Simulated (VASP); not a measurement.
# WSe2 (r.ap) in VASP: single point with PBEsol

Aim: the single point of WSe2 (r.ap) with PBEsol.

Everything below comes from runs of VASP 6.6.1. Logs are shortened: lines on timing, memory, paths and dates and some standing lists are left out, and cuts for length are marked.

## 1. The cell of the first run

The cell holds a slab with vacuum, 3 atoms: a = 3.268 Å, b = 3.268 Å, c = 24.760 Å, α = 90.00°, β = 90.00°, γ = 120.00°.

## 2. Single point, PBEsol

Input file INCAR:

```
SYSTEM = WSe2
  PREC = Accurate
  ENCUT = 400
  EDIFF = 1E-6
  ISMEAR = 0
  SIGMA = 0.04
  LREAL = .False.
  LASPH = .True.
  NELM = 120
  ALGO = Normal
  ISIF = 2
  LWAVE = .False.
  LCHARG = .False.
  LDIPOL = .True.
  IDIPOL = 3
  DIPOL = 0.5 0.5 0.372
  GGA = PS
  NBANDS = 20
  GGA_COMPAT = .False.
  NELMDL = -8
```

Input file KPOINTS:

```
Automatic mesh
0
Gamma
  12 12 1
  0 0 0
```

Input file POSCAR:

```
WSe2
1.0
    3.2676534584      0.0000000000      0.0000000000
   -1.6338267292      2.8298709058      0.0000000000
    0.0000000000      0.0000000000     24.7600000000
Se W
2 1
Direct
    0.6666666667      0.3333333333      0.3039046904
    0.6666666667      0.3333333333      0.4393027109
    0.3333333333      0.6666666667      0.3715773326
```

Potentials or basis: VASP PAW PBE potentials, release 64 (Se, W_sv).

The run is started by

```console
$ cat potpaw_PBE.64/Se/POTCAR potpaw_PBE.64/W_sv/POTCAR > POTCAR
$ mpirun -np 1 vasp_std > vasp.out
```

OUTCAR:

```text
SYSTEM = WSe2
   PREC = Accurate
   ENCUT = 400
   EDIFF = 1E-6
   ISMEAR = 0
   LREAL = .False.
   LASPH = .True.
   NELM = 120
   ISIF = 2
   GGA = PS
   NELMDL = -8

 ion  position               nearest neighbor table
   1  0.667  0.333  0.304-   3 2.52   3 2.52   3 2.52
   2  0.667  0.333  0.439-   3 2.52   3 2.52   3 2.52
   3  0.333  0.667  0.372-   1 2.52   1 2.52   1 2.52   2 2.52   2 2.52   2 2.52

  LATTYP: Found a hexagonal cell.
 ALAT       =     3.2676534584
 C/A-ratio  =     7.5773028919

  Lattice vectors:

 A1 = (   3.2676534584,   0.0000000000,   0.0000000000)
 A2 = (  -1.6338267292,   2.8298709058,   0.0000000000)
 A3 = (   0.0000000000,   0.0000000000,  24.7600000000)

Analysis of symmetry for initial positions (statically):
=====================================================================
 Subroutine PRICEL returns:
 Original cell was already a primitive cell.

 Routine SETGRP: Setting up the symmetry group for a
 hexagonal supercell.

 Subroutine GETGRP returns: Found  6 space group operations
 (whereof  6 operations were pure point group operations)
 out of a pool of 24 trial point group operations.

The static configuration has the point symmetry C_3v.

Analysis of symmetry for dynamics (positions and initial velocities):
=====================================================================
 Subroutine PRICEL returns:
 Original cell was already a primitive cell.

 Routine SETGRP: Setting up the symmetry group for a
 hexagonal supercell.

 Subroutine GETGRP returns: Found  6 space group operations
 (whereof  6 operations were pure point group operations)
 out of a pool of 24 trial point group operations.

The dynamic configuration has the point symmetry C_3v.

 Subroutine INISYM returns: Found  6 space group operations
 (whereof  6 operations are pure point group operations),
 and found     1 'primitive' translations

----------------------------------------------------------------------------------------

                                     Primitive cell

  volume of cell :     228.9566

  direct lattice vectors                    reciprocal lattice vectors
     3.267653458  0.000000000  0.000000000     0.306030004  0.176686505  0.000000000
    -1.633826729  2.829870906  0.000000000     0.000000000  0.353373010  0.000000000
     0.000000000  0.000000000 24.760000000     0.000000000  0.000000000  0.040387722

[... 83 lines left out ...]
   IBRION =     -1    ionic relax: 0-MD 1-quasi-New 2-CG
   NFREE  =      0    steps in history (QN), initial steepest desc. (CG)
   ISIF   =      2    stress and relaxation
   ISYM   =      2    0-nonsym 1-usesym 2-fastsym
   POTIM  = 0.5000    time-step for ionic-motion
   TEBEG  =    0.0;   TEEND  =   0.0 temperature during run
   PSTRESS=    0.0 pullay stress
   NELECT =      26.0000    total number of electrons
   NUPDOWN=      -1.0000    fix difference up-down
   EMIN   =  10.00;   EMAX   =-10.00  energy-range for DOS
   EFERMI =   0.00;   METHOD = LEGACY
   ISMEAR =     0;   SIGMA  =   0.04  broadening in eV -4-tet -1-fermi 0-gaus
   EFERMI_NEDOS =   21; number of points for ismear=-14 and -15
   IALGO  =     38    algorithm
   IMIX   =      4    mixing-type and parameters
     AMIX     =   0.40;   BMIX     =  1.00
     AMIX_MAG =   1.60;   BMIX_MAG =  1.00
  volume/ion in A,a.u.               =      76.32       515.03
  Fermi-wavevector in a.u.,A,eV,Ry     =   0.792772  1.498121  8.551087  0.628487
  Thomas-Fermi vector in A             =   1.898576
   LORBIT       =      0    0 simple, 1 ext, 2 COOP (PROOUT), +10 PAW based schemes
   GGA     = PS    functional components
   LHFCALC =     F    Hartree Fock is set to
   AEXX    =    0.0000 exact exchange contribution
   IVDW    =     0    specifies the selected vdW correction
   LEPSILON=     F    determine dielectric tensor
   LRPA    =     F    only Hartree local field effects (RPA)
 non-spin polarized calculation
 Gauss-broadening in eV      SIGMA  =   0.04
  energy-cutoff  :      400.00
  volume of cell :      228.96
 maximum number of plane-waves:      4221
 NGX is ok and might be reduce to    24
   NGX = 11   NGY = 11   NGZ = 81

 dipolmoment           0.000000      0.000000      0.000018 electrons x Angstroem

 number of electron      26.0000000 magnetization

 dipolmoment           0.000000      0.000000     -0.000060 electrons x Angstroem

 Free energy of the ion-electron system (eV)
  ---------------------------------------------------
  ext. energy  EPLUGINS =         0.00000000
  ---------------------------------------------------
  free energy    TOTEN  =       -23.23406974 eV

  energy without entropy =      -23.23406974  energy(sigma->0) =      -23.23406974

 E-fermi :  -2.0362     XC(G=0):  -3.2820

 val. band max:       -2.2223985783   @ k =   0.3333   0.3333   0.0000
 cond. band min:      -0.5475744422   @ k =   0.1667   0.1667   0.0000
 fundamental gap:      1.6748241361
 Fermi energy:        -2.0361519241

 k-point     1 :       0.0000    0.0000    0.0000
  band No.  band energies     occupation
      1     -76.1690      2.00000
      2     -40.4349      2.00000
      3     -40.2807      2.00000
      4     -40.2807      2.00000
      5     -17.1249      2.00000
      6     -15.8331      2.00000
[... 426 lines left out ...]
     19       4.3132      0.00000
     20       6.4840      0.00000

------------------------ aborting loop because EDIFF is reached ----------------------------------------

 vacuum level on the upper side and lower side of the slab       (xc-potential included)        -0.008        -0.007

  FORCE on cell =-STRESS in cart. coord.  units (eV):
  Direction    XX          YY          ZZ          XY          YZ          ZX
  --------------------------------------------------------------------------------------
  -------------------------------------------------------------------------------------
  Total        0.1356043      0.1356043      0.0261677     -0.0000000      0.0000000      0.0000000
  in kB        0.9489223      0.9489223      0.1831143     -0.0000000      0.0000000      0.0000000
  external PRESSURE =       0.6936530 kB  Pullay stress =       0.0000000 kB

 VOLUME and BASIS-vectors are now :
 -----------------------------------------------------------------------------
  energy-cutoff  :      400.00
  volume of cell :      228.96
      direct lattice vectors                 reciprocal lattice vectors
     3.267653458  0.000000000  0.000000000     0.306030004  0.176686505  0.000000000
    -1.633826729  2.829870906  0.000000000     0.000000000  0.353373010  0.000000000
     0.000000000  0.000000000 24.760000000     0.000000000  0.000000000  0.040387722

 POSITION                                       TOTAL-FORCE (eV/Angst)
 -----------------------------------------------------------------------------------
      1.63383      0.94329      7.52468        -0.000000      0.000000     -0.026049
      1.63383      0.94329     10.87714         0.000000      0.000000      0.006945
     -0.00000      1.88658      9.20025         0.000000     -0.000000      0.019104
 -----------------------------------------------------------------------------------
    total drift:                                0.000000     -0.000000     -0.000043

  FREE ENERGIE OF THE ION-ELECTRON SYSTEM (eV)
  ---------------------------------------------------
  free  energy   TOTEN  =       -23.2340697353 eV

  energy  without entropy=      -23.2340697353  energy(sigma->0) =      -23.23406974

 vacuum level on the upper side and lower side of the slab         2.885         2.893
```

OSZICAR:

```text
N       E                     dE             d eps       ncg     rms          rms(c)
DAV:   1     0.156053209924E+03    0.15605E+03   -0.11867E+04   920   0.824E+02
DAV:   2    -0.109851838785E+02   -0.16704E+03   -0.16379E+03  1056   0.211E+02
DAV:   3    -0.240403766734E+02   -0.13055E+02   -0.12989E+02  1032   0.587E+01
[... 17 lines left out ...]
DAV:  21    -0.232340539787E+02   -0.37394E-04   -0.13424E-06   784   0.310E-03    0.182E-03
DAV:  22    -0.232340607561E+02   -0.67773E-05   -0.10608E-07   736   0.110E-03    0.844E-04
DAV:  23    -0.232340675793E+02   -0.68233E-05   -0.22724E-07   660   0.114E-03    0.422E-04
DAV:  24    -0.232340694505E+02   -0.18712E-05   -0.65555E-08   704   0.645E-04    0.124E-04
DAV:  25    -0.232340697353E+02   -0.28476E-06   -0.35702E-09   556   0.182E-04
   1 F= -.23234070E+02 E0= -.23234070E+02  d E =-.120420E-12
```

Run time: 63 s. Hardware: 1 thread of Intel Xeon 6975P-C (Granite Rapids), shared host; peak memory 0.29 GiB.

Results:

- Free energy: -23.2341 eV
- Largest force: 0.026 eV/Å
- Band gap on the k mesh: 1.67 eV, indirect (least direct gap 1.71 eV)

Forces on the atoms (eV/Å):
```
Se   0.000  0.000 -0.026
Se   0.000  0.000  0.007
W    0.000  0.000  0.019
```

Caveat: the PAW data sets were made with another functional, which shifts forces and pressure a little; spin-orbit coupling is left out, which moves the levels of the heavy elements.
